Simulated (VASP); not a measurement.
Input of a VASP 6.6.1 run:

Contents of INCAR:

```
SYSTEM = Ga36HN36
PREC = Accurate ; ENCUT = 520
EDIFF = 1E-7 ; ISMEAR = 0
SIGMA = 0.01 ; LREAL = Auto
LASPH = .True. ; NELM = 80
ALGO = Normal ; ISIF = 2
LWAVE = .False. ; LCHARG = .False.
GGA = PE ; NELECT = 648.0
NBANDS = 366
```

File KPOINTS:

```
Automatic mesh
0
Gamma
  1 1 1
  0.25 0.25 0.25
```

The input POSCAR:

```
Ga36HN36
1.0
    9.6558640376      0.0000000000      0.0000000000
   -4.8279320188      8.3622235521      0.0000000000
    0.0000000000      0.0000000000     10.4870679900
Ga N H
36 36 1
Direct
    0.2224181706      0.1092014543      0.2492812418
    0.1122486918      0.2222452717      0.4982776522
    0.2223687108      0.1106239535      0.7484559351
    0.1101611604      0.2208618563      0.9967666399
    0.2149182417      0.4402720446      0.2500749095
    0.1122728027      0.5573680556      0.4982579980
    0.2210971881      0.4436601418      0.7455352691
    0.1101298882      0.5565995084      0.9969058781
    0.2224618850      0.7792046247      0.2492355489
    0.1112320651      0.8892606389      0.4992757998
    0.2224370925      0.7779876817      0.7484667298
    0.1103737712      0.8888385336      0.9981476471
    0.5573288552      0.1119621029      0.2490094918
    0.4439945278      0.2205783528      0.5007529447
    0.5566520214      0.1115466079      0.7490892739
    0.4438843254      0.2219794140      0.9975475382
    0.5590124471      0.4322404474      0.2561530624
    0.4465627722      0.5570712867      0.4992498103
    0.5565239930      0.4437883607      0.7469235013
    0.4386271608      0.5533842280      0.9838079719
    0.5589544784      0.7933958741      0.2561385451
    0.4440991653      0.8910344604      0.5006824446
    0.5566254168      0.7792451626      0.7467602632
    0.4439844180      0.8896599570      0.9975299096
    0.8907883680      0.1122491768      0.2483762879
    0.7788913359      0.2232183073      0.4987634064
    0.8894982152      0.1115254471      0.7481284117
    0.7777586942      0.2226296052      0.9981534489
    0.8909116376      0.4447215648      0.2484293584
    0.7802698551      0.5567949054      0.4998965001
    0.8894688293      0.4443188927      0.7481795782
    0.7772859371      0.5553142451      0.9974753891
    0.8896079739      0.7777667769      0.2499007446
    0.7803786762      0.8910197525      0.4998464489
    0.8894175410      0.7778161025      0.7488375992
    0.7774053544      0.8895156058      0.9972842338
    0.2229708584      0.1113381018      0.4368956151
    0.1149208798      0.2237723631      0.1857012764
    0.2218230523      0.1109454049      0.9368659846
    0.1115665769      0.2219220862      0.6859378662
    0.2255866765      0.4464298045      0.4349596624
    0.1151266286      0.5570474722      0.1858634685
    0.2176376683      0.4424605377      0.9347052892
    0.1115834293      0.5558866484      0.6859378392
    0.2230166094      0.7789774176      0.4368548210
    0.1102891177      0.8881203439      0.1867259041
    0.2219034685      0.7782112082      0.9369167313
    0.1112646952      0.8887089266      0.6871496014
    0.5566740940      0.1121592356      0.4369747229
    0.4436785742      0.2194670286      0.1864960811
    0.5556958321      0.1116948635      0.9373286220
    0.4446149452      0.2214603627      0.6877519485
    0.5564233811      0.4438448542      0.4399666059
    0.4630883917      0.5655289539      0.1824681264
    0.5544603318      0.4441749120      0.9360324537
    0.4449404630      0.5556873307      0.6870008830
    0.5565752107      0.7802224577      0.4399526628
    0.4437795662      0.8908846255      0.1864895185
    0.5547176421      0.7782477476      0.9357938484
    0.4446590756      0.8895632085      0.6876650376
    0.8904304636      0.1124663374      0.4361644416
    0.7794901297      0.2227662966      0.1867669291
    0.8883416684      0.1111309498      0.9367955377
    0.7784836515      0.2224027873      0.6867994198
    0.8904479508      0.4454348448      0.4362917607
    0.7773217923      0.5545753558      0.1872880504
    0.8882499710      0.4446883510      0.9368591191
    0.7787615414      0.5557372855      0.6872859208
    0.8890767760      0.7782575579      0.4373778898
    0.7772569767      0.8884562180      0.1870074442
    0.8879553128      0.7776636779      0.9374141102
    0.7788825088      0.8894014007      0.6872141531
    0.5814084893      0.6243628788      0.1502637638
```

Potentials or basis: VASP PAW PBE potentials, release 64 (Ga_d, N, H).

Launch:

```bash
$ cat potpaw_PBE.64/Ga_d/POTCAR potpaw_PBE.64/N/POTCAR potpaw_PBE.64/H/POTCAR > POTCAR
$ mpirun -np 1 vasp_std > vasp.out
```

Q: What does it give for the largest force?

A: 0.052 eV/Å.

Forces in eV/Å, atoms in the order of the input:
```
Ga  -0.013 -0.002 -0.005
Ga   0.004 -0.014 -0.010
Ga  -0.007  0.002  0.007
Ga   0.003 -0.008  0.004
Ga  -0.029  0.007  0.009
Ga   0.000 -0.002 -0.007
Ga  -0.010  0.007  0.002
Ga   0.006 -0.009 -0.001
Ga  -0.012  0.009 -0.003
Ga   0.000 -0.008 -0.009
Ga  -0.008  0.003  0.007
Ga  -0.004 -0.012  0.006
Ga  -0.006  0.003 -0.001
Ga   0.007 -0.007 -0.007
Ga  -0.004  0.002  0.007
Ga   0.002 -0.002  0.004
Ga  -0.007 -0.021  0.007
Ga   0.012  0.000 -0.012
Ga  -0.005  0.004  0.009
Ga   0.003 -0.013 -0.011
Ga  -0.016  0.041  0.010
Ga   0.004 -0.010 -0.006
Ga  -0.006  0.008  0.007
Ga   0.011 -0.015  0.007
Ga  -0.008 -0.025 -0.012
Ga   0.015 -0.007 -0.010
Ga  -0.010 -0.001  0.007
Ga   0.009 -0.007  0.005
Ga  -0.011 -0.007  0.002
Ga   0.011  0.000 -0.014
Ga  -0.007  0.004  0.004
Ga   0.005 -0.005  0.002
Ga  -0.021  0.007 -0.003
Ga   0.012 -0.008 -0.013
Ga  -0.015  0.005  0.010
Ga   0.007 -0.009  0.014
N    0.011 -0.004  0.002
N    0.008  0.030  0.002
N    0.012 -0.001 -0.005
N   -0.004  0.010  0.000
N    0.014 -0.001 -0.002
N   -0.002  0.015 -0.012
N    0.005  0.004 -0.001
N   -0.006  0.006  0.002
N    0.012 -0.003  0.006
N   -0.003  0.009 -0.001
N    0.009 -0.006 -0.006
N   -0.005  0.010  0.002
N    0.009 -0.005  0.001
N   -0.002  0.017 -0.006
N    0.012  0.000 -0.005
N   -0.011  0.006 -0.002
N    0.009 -0.002 -0.001
N    0.022 -0.046 -0.011
N    0.018 -0.005 -0.005
N   -0.009  0.004  0.011
N    0.003 -0.011  0.010
N   -0.008  0.008 -0.009
N    0.001 -0.008 -0.001
N   -0.015  0.011  0.002
N    0.008  0.002  0.015
N   -0.018  0.014 -0.003
N    0.009 -0.002 -0.006
N   -0.011  0.007  0.003
N    0.010 -0.007  0.002
N   -0.011  0.021 -0.015
N    0.018 -0.002 -0.003
N   -0.008  0.005  0.002
N    0.012 -0.007  0.005
N   -0.013  0.042  0.018
N    0.014 -0.004 -0.006
N   -0.006  0.004  0.006
H    0.004 -0.020  0.005
```

Caveat: the cell carries a net charge on a neutralising background, which shifts energy and pressure.

Run time: the PBE single point behind this (73 atoms in its input) took 89 min of wall time on one MPI rank of Intel Xeon Platinum 8375C (Ice Lake). The host was shared, so the time is rough.
